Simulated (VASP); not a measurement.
# BN (P6_3/mmc) in VASP: a series of runs

BN is run at these levels: PBE; tasks: single point, relaxation of cell and atoms.

Program: VASP 6.6.1. These are calculated values, not measurements. Logs are shortened: lines on timing, memory, paths and dates and some standing lists are left out, and cuts for length are marked.

## 1. The cell of the first run

The structure is hexagonal, space group P6_3/mmc (No. 194). Conventional cell: a = 2.511 Å, b = 2.511 Å, c = 8.465 Å, α = 90.00°, β = 90.00°, γ = 120.00°. B (site symmetry -6m2) has 3 N at 1.45 Å within 1.9 Å. Within 1.9 Å of N (site symmetry -6m2) lie 3 B at 1.45 Å.

## 2. Single point, PBE

Contents of INCAR:

```
SYSTEM = BN
PREC = Accurate
ENCUT = 600
EDIFF = 1E-6
ISMEAR = 0
SIGMA = 0.02
LREAL = .False.
LASPH = .True.
NELM = 120
ALGO = Normal
ISIF = 2
LWAVE = .False.
LCHARG = .False.
GGA = PE
NBANDS = 16
GGA_COMPAT = .False.
```

Contents of KPOINTS:

```
Automatic mesh
0
Gamma
  12 12 4
  0 0 0
```

Contents of POSCAR:

```
BN
1.0
    2.5114996705      0.0000000000      0.0000000000
   -1.2557498353      2.1750225163      0.0000000000
    0.0000000000      0.0000000000      8.4651619850
B N
2 2
Direct
    0.3333333333      0.6666666667      0.0000000000
    0.6666666667      0.3333333333      0.5000000000
    0.3333333333      0.6666666667      0.5000000000
    0.6666666667      0.3333333333      1.0000000000
```

Potentials or basis: VASP PAW PBE potentials, release 64 (B, N).

Started as:

```console
$ cat potpaw_PBE.64/B/POTCAR potpaw_PBE.64/N/POTCAR > POTCAR
$ mpirun -np 1 vasp_std > vasp.out
```

OUTCAR:

```text
SYSTEM = BN
   PREC = Accurate
   ENCUT = 600
   EDIFF = 1E-6
   ISMEAR = 0
   LREAL = .False.
   LASPH = .True.
   NELM = 120
   ISIF = 2
   GGA = PE

 ion  position               nearest neighbor table
   1  0.333  0.667  0.000-   4 1.45   4 1.45   4 1.45
   2  0.667  0.333  0.500-   3 1.45   3 1.45   3 1.45
   3  0.333  0.667  0.500-   2 1.45   2 1.45   2 1.45
   4  0.667  0.333  0.000-   1 1.45   1 1.45   1 1.45

  LATTYP: Found a hexagonal cell.
 ALAT       =     2.5114996705
 C/A-ratio  =     3.3705606592

  Lattice vectors:

 A1 = (   2.5114996705,   0.0000000000,   0.0000000000)
 A2 = (  -1.2557498353,   2.1750225163,   0.0000000000)
 A3 = (   0.0000000000,   0.0000000000,   8.4651619850)

Analysis of symmetry for initial positions (statically):
=====================================================================
 Subroutine PRICEL returns:
 Original cell was already a primitive cell.

 Routine SETGRP: Setting up the symmetry group for a
 hexagonal supercell.

 Subroutine GETGRP returns: Found 24 space group operations
 (whereof 12 operations were pure point group operations)
 out of a pool of 24 trial point group operations.

The static configuration has the point symmetry D_3h.
 The point group associated with its full space group is D_6h.

Analysis of symmetry for dynamics (positions and initial velocities):
=====================================================================
 Subroutine PRICEL returns:
 Original cell was already a primitive cell.

 Routine SETGRP: Setting up the symmetry group for a
 hexagonal supercell.

 Subroutine GETGRP returns: Found 24 space group operations
 (whereof 12 operations were pure point group operations)
 out of a pool of 24 trial point group operations.

The dynamic configuration has the point symmetry D_3h.
 The point group associated with its full space group is D_6h.

 Subroutine INISYM returns: Found 24 space group operations
 (whereof 12 operations are pure point group operations),
 and found     1 'primitive' translations

----------------------------------------------------------------------------------------

                                     Primitive cell

  volume of cell :      46.2415

  direct lattice vectors                    reciprocal lattice vectors
     2.511499671  0.000000000  0.000000000     0.398168477  0.229882678  0.000000000
    -1.255749835  2.175022516  0.000000000     0.000000000  0.459765355  0.000000000
     0.000000000  0.000000000  8.465161985     0.000000000  0.000000000  0.118131230
[... 92 lines left out ...]
   IBRION =     -1    ionic relax: 0-MD 1-quasi-New 2-CG
   NFREE  =      0    steps in history (QN), initial steepest desc. (CG)
   ISIF   =      2    stress and relaxation
   ISYM   =      2    0-nonsym 1-usesym 2-fastsym
   POTIM  = 0.5000    time-step for ionic-motion
   TEBEG  =    0.0;   TEEND  =   0.0 temperature during run
   PSTRESS=    0.0 pullay stress
   NELECT =      16.0000    total number of electrons
   NUPDOWN=      -1.0000    fix difference up-down
   EMIN   =  10.00;   EMAX   =-10.00  energy-range for DOS
   EFERMI =   0.00;   METHOD = LEGACY
   ISMEAR =     0;   SIGMA  =   0.02  broadening in eV -4-tet -1-fermi 0-gaus
   EFERMI_NEDOS =   21; number of points for ismear=-14 and -15
   IALGO  =     38    algorithm
   IMIX   =      4    mixing-type and parameters
     AMIX     =   0.40;   BMIX     =  1.00
     AMIX_MAG =   1.60;   BMIX_MAG =  1.00
  volume/ion in A,a.u.               =      11.56        78.01
  Fermi-wavevector in a.u.,A,eV,Ry     =   1.149311  2.171882 17.972140  1.320915
  Thomas-Fermi vector in A             =   2.285981
   LORBIT       =      0    0 simple, 1 ext, 2 COOP (PROOUT), +10 PAW based schemes
   GGA     = PE    functional components
   LHFCALC =     F    Hartree Fock is set to
   AEXX    =    0.0000 exact exchange contribution
   IVDW    =     0    specifies the selected vdW correction
   LEPSILON=     F    determine dielectric tensor
   LRPA    =     F    only Hartree local field effects (RPA)
 non-spin polarized calculation
 Gauss-broadening in eV      SIGMA  =   0.02
  energy-cutoff  :      600.00
  volume of cell :       46.24
 maximum number of plane-waves:      1575
 NGX is ok and might be reduce to    20

 number of electron      15.9999998 magnetization

 Free energy of the ion-electron system (eV)
  ---------------------------------------------------
  ext. energy  EPLUGINS =         0.00000000
  ---------------------------------------------------
  free energy    TOTEN  =       -35.21384723 eV

  energy without entropy =      -35.21384723  energy(sigma->0) =      -35.21384723

 E-fermi :   0.6822     XC(G=0):  -8.4934

 val. band max:        0.5132248009   @ k =   0.3333   0.3333   0.5000
 cond. band min:       4.8814709632   @ k =   0.0000   0.0000   0.0000
 fundamental gap:      4.3682461623
 Fermi energy:         0.6821705501

 k-point     1 :       0.0000    0.0000    0.0000
  band No.  band energies     occupation
      1     -17.1205      2.00000
      2     -17.0852      2.00000
      3      -4.9562      2.00000
      4      -4.4064      2.00000
      5      -0.8363      2.00000
      6      -0.8363      2.00000
[... 433 lines left out ...]
      3      -6.3448      2.00000
      4      -6.3410      2.00000
      5      -3.0606      2.00000
      6      -3.0574      2.00000
[... 8 lines left out ...]
     15      15.6017      0.00000
     16      17.8923      0.00000

 [... further k-points ...]

------------------------ aborting loop because EDIFF is reached ----------------------------------------

  FORCE on cell =-STRESS in cart. coord.  units (eV):
  Direction    XX          YY          ZZ          XY          YZ          ZX
  --------------------------------------------------------------------------------------
  -------------------------------------------------------------------------------------
  Total        0.0546491      0.0546491     -0.0541505     -0.0000000     -0.0000000      0.0000000
  in kB        1.8934838      1.8934838     -1.8762072     -0.0000000     -0.0000000      0.0000000
  external PRESSURE =       0.6369201 kB  Pullay stress =       0.0000000 kB

 VOLUME and BASIS-vectors are now :
 -----------------------------------------------------------------------------
  energy-cutoff  :      600.00
  volume of cell :       46.24
      direct lattice vectors                 reciprocal lattice vectors
     2.511499671  0.000000000  0.000000000     0.398168477  0.229882678  0.000000000
    -1.255749835  2.175022516  0.000000000     0.000000000  0.459765355  0.000000000
     0.000000000  0.000000000  8.465161985     0.000000000  0.000000000  0.118131230

 POSITION                                       TOTAL-FORCE (eV/Angst)
 -----------------------------------------------------------------------------------
     -0.00000      1.45002      0.00000        -0.000000      0.000000      0.000000
      1.25575      0.72501      4.23258         0.000000     -0.000000      0.000000
     -0.00000      1.45002      4.23258         0.000000      0.000000      0.000000
      1.25575      0.72501      0.00000        -0.000000     -0.000000      0.000000
 -----------------------------------------------------------------------------------
    total drift:                               -0.000000      0.000000      0.000000

  FREE ENERGIE OF THE ION-ELECTRON SYSTEM (eV)
  ---------------------------------------------------
  free  energy   TOTEN  =       -35.2138472309 eV

  energy  without entropy=      -35.2138472309  energy(sigma->0) =      -35.21384723
```

Run time: 36 s. Hardware: 1 thread of Intel Xeon (Emerald Rapids), shared host; peak memory 0.19 GiB.

What came out:

- Free energy: -35.2138 eV
- Pressure: 0.1 GPa
- Band gap on the k mesh: 4.37 eV (least direct gap 4.66 eV)

Caveat: this functional lacks dispersion, which binds layers or chains, so the pressure and a relaxed spacing across them are unreliable. A k mesh can miss the band edges.

(Continued in part 2 of 2.)
